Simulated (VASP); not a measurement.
# SrCl2 (I4/mmm) in VASP: notebook, part 2 of 2

VASP 6.6.1. The steps go on from the part before.

**4. Single point, r2SCAN (uniaxial x strain -2.7%)**

Input file POSCAR:

```
SrCl2
1.0
    0.0000000000      3.4976509413      3.4976509413
    3.4035641309      0.0000000000      3.4976509413
    3.4035641309      3.4976509413      0.0000000000
Sr Cl
1 2
Direct
    0.0000000000      0.0000000000      0.0000000000
    0.2500000000      0.2500000000      0.2500000000
    0.7500000000      0.7500000000      0.7500000000
```

Input file INCAR.step1:

```
PREC = Accurate ; ENCUT = 520
ISMEAR = 0 ; SIGMA = 0.01
LREAL = F ; LASPH = T
NELM = 100 ; NBANDS = 19
GGA = PE ; ALGO = Normal
EDIFF = 1E-4 ; LWAVE = T
LCHARG = F
```

Input file INCAR.step2:

```
PREC = Accurate ; ENCUT = 520
EDIFF = 1E-6 ; ISMEAR = 0
SIGMA = 0.01 ; LREAL = F
LASPH = T ; NELM = 100
ALGO = Normal ; ISIF = 2
LWAVE = F ; LCHARG = F
METAGGA = R2SCAN ; LMIXTAU = T
NBANDS = 19 ; ISTART = 1
```

Input file KPOINTS:

```
regular mesh
0
Gamma
  6 6 6
```

Potentials or basis: VASP PAW PBE potentials, release 64 (Sr_sv, Cl).

The run is started by

```console
$ cat potpaw_PBE.64/Sr_sv/POTCAR potpaw_PBE.64/Cl/POTCAR > POTCAR
$ cp INCAR.step1 INCAR
$ mpirun -np 1 vasp_std > vasp.out
$ cp INCAR.step2 INCAR
$ mpirun -np 1 vasp_std > vasp.out
```

OUTCAR:

```text
PREC = Accurate
   ENCUT = 520
   EDIFF = 1E-6
   ISMEAR = 0
   LREAL = F
   LASPH = T
   NELM = 100
   ISIF = 2
   METAGGA = R2SCAN
   ISTART = 1

 ion  position               nearest neighbor table
   1  0.000  0.000  0.000-   3 3.00   3 3.00   3 3.00   2 3.00   3 3.00   2 3.00   2 3.00   2 3.00

   2  0.250  0.250  0.250-   1 3.00   1 3.00   1 3.00   1 3.00
   3  0.750  0.750  0.750-   1 3.00   1 3.00   1 3.00   1 3.00

  LATTYP: Found a body centered tetragonal cell.
 ALAT       =     4.9464253976
 C/A-ratio  =     1.3761712175

  Lattice vectors:

 A1 = (  -3.4035641309,   0.0000000000,  -3.4976509413)
 A2 = (  -3.4035641309,   0.0000000000,   3.4976509413)
 A3 = (   3.4035641309,   3.4976509413,   0.0000000000)

Analysis of symmetry for initial positions (statically):
=====================================================================
 Subroutine PRICEL returns:
 Original cell was already a primitive cell.

 Routine SETGRP: Setting up the symmetry group for a
 body centered tetragonal supercell.

 Subroutine GETGRP returns: Found 16 space group operations
 (whereof 16 operations were pure point group operations)
 out of a pool of 16 trial point group operations.

The static configuration has the point symmetry D_4h.

Analysis of symmetry for dynamics (positions and initial velocities):
=====================================================================
 Subroutine PRICEL returns:
 Original cell was already a primitive cell.

 Routine SETGRP: Setting up the symmetry group for a
 body centered tetragonal supercell.

 Subroutine GETGRP returns: Found 16 space group operations
 (whereof 16 operations were pure point group operations)
 out of a pool of 16 trial point group operations.

The dynamic configuration has the point symmetry D_4h.
[... 115 lines left out ...]
   EFERMI =   0.00;   METHOD = LEGACY
   ISMEAR =     0;   SIGMA  =   0.01  broadening in eV -4-tet -1-fermi 0-gaus
   EFERMI_NEDOS =   21; number of points for ismear=-14 and -15
   IALGO  =     38    algorithm
   IMIX   =      4    mixing-type and parameters
     AMIX     =   0.40;   BMIX     =  1.00
     AMIX_MAG =   1.60;   BMIX_MAG =  1.00
  volume/ion in A,a.u.               =      27.76       187.32
  Fermi-wavevector in a.u.,A,eV,Ry     =   1.081367  2.043487 15.910024  1.169354
  Thomas-Fermi vector in A             =   2.217381
   LORBIT       =      0    0 simple, 1 ext, 2 COOP (PROOUT), +10 PAW based schemes
   METAGGA = R2SCAN    functional components
   LHFCALC =     F    Hartree Fock is set to
   AEXX    =    0.0000 exact exchange contribution
   IVDW    =     0    specifies the selected vdW correction
   LEPSILON=     F    determine dielectric tensor
   LRPA    =     F    only Hartree local field effects (RPA)
 non-spin polarized calculation
 Gauss-broadening in eV      SIGMA  =   0.01
  energy-cutoff  :      520.00
  volume of cell :       83.28
 maximum number of plane-waves:      2264
 NGX is ok and might be reduce to    40

 number of electron      24.0000002 magnetization

 Free energy of the ion-electron system (eV)
  ---------------------------------------------------
  ext. energy  EPLUGINS =         0.00000000
  ---------------------------------------------------
  free energy    TOTEN  =       -35.68051132 eV

  energy without entropy =      -35.68051132  energy(sigma->0) =      -35.68051132

 E-fermi :   0.1934     XC(G=0):  -8.8574

 val. band max:        0.0335855207   @ k =   0.0000   0.5000   0.5000
 cond. band min:       5.8823089998   @ k =   0.5000   0.5000   0.0000
 fundamental gap:      5.8487234791
 Fermi energy:         0.1934256924

 k-point     1 :       0.0000    0.0000    0.0000
  band No.  band energies     occupation
      1     -33.9810      2.00000
      2     -15.3644      2.00000
      3     -15.3569      2.00000
      4     -15.3567      2.00000
      5     -14.0405      2.00000
      6     -13.1209      2.00000
[... 505 lines left out ...]
      6     -13.2566      2.00000
[... 11 lines left out ...]
     18      10.0799      0.00000
     19      10.3572      0.00000

 [... further k-points ...]

------------------------ aborting loop because EDIFF is reached ----------------------------------------

  FORCE on cell =-STRESS in cart. coord.  units (eV):
  Direction    XX          YY          ZZ          XY          YZ          ZX
  --------------------------------------------------------------------------------------
  -------------------------------------------------------------------------------------
  Total        1.1284421      0.3162234      0.3162234      0.0000000      0.0000000      0.0000000
  in kB       21.7106584      6.0839786      6.0839786      0.0000000      0.0000000      0.0000000
  external PRESSURE =      11.2928718 kB  Pullay stress =       0.0000000 kB

 VOLUME and BASIS-vectors are now :
 -----------------------------------------------------------------------------
  energy-cutoff  :      520.00
  volume of cell :       83.28
      direct lattice vectors                 reciprocal lattice vectors
     0.000000000  3.497650941  3.497650941    -0.146904827  0.142953087  0.142953087
     3.403564131  0.000000000  3.497650941     0.146904827 -0.142953087  0.142953087
     3.403564131  3.497650941  0.000000000     0.146904827  0.142953087 -0.142953087

 POSITION                                       TOTAL-FORCE (eV/Angst)
 -----------------------------------------------------------------------------------
      0.00000      0.00000      0.00000        -0.000000     -0.000000     -0.000000
      1.70178      1.74883      1.74883         0.000000      0.000000     -0.000000
      5.10535      5.24648      5.24648         0.000000     -0.000000      0.000000
 -----------------------------------------------------------------------------------
    total drift:                               -0.000000     -0.000000      0.000000

  FREE ENERGIE OF THE ION-ELECTRON SYSTEM (eV)
  ---------------------------------------------------
  free  energy   TOTEN  =       -35.6805113174 eV

  energy  without entropy=      -35.6805113174  energy(sigma->0) =      -35.68051132
```

Wall time 2.3 min (1 thread of AMD EPYC 7R13, shared host); peak memory 0.25 GiB.

What came out:

```yaml
Free_energy: -35.6805 eV
Pressure: 1.1 GPa
Band_gap_on_the_k_mesh: 5.85 eV
```

Stress tensor (GPa, compression positive):
```
2.17 0.00 0.00
0.00 0.61 0.00
0.00 0.00 0.61
```

Levels at points of the mesh, in eV from the valence-band top:
| k point | band 10 | band 11 | band 12 | band 13 | band 14 | band 15 |
| --- | --- | --- | --- | --- | --- | --- |
| (0.00, 0.00, 0.00) | -0.55 | -0.55 | -0.33 | 5.89 | 6.46 | 6.68 |
| (0.50, 0.00, 0.00) | -1.51 | -1.23 | -1.21 | 7.16 | 7.21 | 8.13 |
| (0.50, 0.50, 0.00) | -0.64 | -0.38 | -0.18 | 5.85 | 7.64 | 8.15 |
| (0.00, 0.50, 0.50) | -0.58 | -0.58 | 0.00 | 5.85 | 7.86 | 8.13 |

Caveat: the cell differs from its parent crystal (uniaxial x strain -2.7%); the PAW data sets were made with another functional, which shifts forces and pressure a little.

**5. Single point, r2SCAN (epitaxial xy strain +3.8%)**

Input file POSCAR:

```
SrCl2
1.0
    0.0000000000      3.6316109723      3.4365666580
    3.6316109723      0.0000000000      3.4365666580
    3.6316109723      3.6316109723      0.0000000000
Sr Cl
1 2
Direct
    0.0000000000      0.0000000000      0.0000000000
    0.2500000000      0.2500000000      0.2500000000
    0.7500000000      0.7500000000      0.7500000000
```

Input file INCAR.step1:

```
PREC = Accurate
ENCUT = 520
ISMEAR = 0
SIGMA = 0.01
LREAL = F
LASPH = T
NELM = 80
NBANDS = 19
GGA = PE
ALGO = Normal
EDIFF = 1E-4
LWAVE = T
LCHARG = F
```

Input file INCAR.step2:

```
PREC = Accurate
ENCUT = 520
EDIFF = 1E-6
ISMEAR = 0
SIGMA = 0.01
LREAL = F
LASPH = T
NELM = 80
ALGO = Normal
ISIF = 2
LWAVE = F
LCHARG = F
METAGGA = R2SCAN
LMIXTAU = T
NBANDS = 19
ISTART = 1
```

KPOINTS is that of step 4.

The run is started by

```console
$ cat potpaw_PBE.64/Sr_sv/POTCAR potpaw_PBE.64/Cl/POTCAR > POTCAR
$ cp INCAR.step1 INCAR
$ mpirun -np 1 vasp_std > vasp.out
$ cp INCAR.step2 INCAR
$ mpirun -np 1 vasp_std > vasp.out
```

It took 2.8 min on 1 thread of AMD EPYC 7R13, shared host; peak memory 0.27 GiB.

Results (log left out):

- Free energy: -35.6393 eV
- Pressure: -1.9 GPa
- Band gap on the k mesh: 5.42 eV (least direct gap 5.69 eV)

Stress tensor (GPa, compression positive):
```
-2.78  0.00  0.00
 0.00 -2.78  0.00
 0.00  0.00  0.02
```

Levels at points of the mesh, in eV from the valence-band top:
| k point | band 10 | band 11 | band 12 | band 13 | band 14 | band 15 |
| --- | --- | --- | --- | --- | --- | --- |
| (0.00, 0.00, 0.00) | -0.69 | -0.69 | -0.27 | 5.42 | 6.28 | 6.69 |
| (0.50, 0.00, 0.00) | -1.46 | -1.24 | -1.18 | 6.94 | 7.02 | 7.73 |
| (0.50, 0.50, 0.00) | -0.66 | -0.66 | 0.00 | 5.75 | 7.62 | 7.79 |
| (0.50, 0.00, 0.50) | -0.77 | -0.33 | -0.30 | 5.76 | 7.23 | 7.82 |

Caveat: the cell differs from its parent crystal (epitaxial xy strain +3.8%); the PAW data sets were made with another functional, which shifts forces and pressure a little. A k mesh can miss the band edges.

**6. Summary**

```tsv
level	cell	smearing	gap on the mesh (eV)	pressure (GPa)
PBE	a = 4.946, b = 4.880, c = 4.880 Å, angles 60.9, 59.6, 59.6°, 3 atoms	fermi-dirac 0.02 eV	5.27	1.9
PBE	a = 5.000, b = 5.000, c = 5.136 Å, angles 59.1, 59.1, 61.8°, 3 atoms	fermi-dirac 0.02 eV	4.80	-1.1
r2SCAN	a = 4.946, b = 4.880, c = 4.880 Å, angles 60.9, 59.6, 59.6°, 3 atoms	gaussian 0.01 eV	5.85	1.1
r2SCAN	a = 5.000, b = 5.000, c = 5.136 Å, angles 59.1, 59.1, 61.8°, 3 atoms	gaussian 0.01 eV	5.42	-1.9
```

Alike in all rows: task single point; potentials or basis VASP PAW PBE potentials, release 64 (Sr_sv, Cl); no spin polarisation; k mesh 6 × 6 × 6; cutoff (eV) 520.

Caveats: the PAW data sets were made with another functional, which shifts forces and pressure a little (at least some runs).

Absolute energies hang on the potentials; compare differences alone.
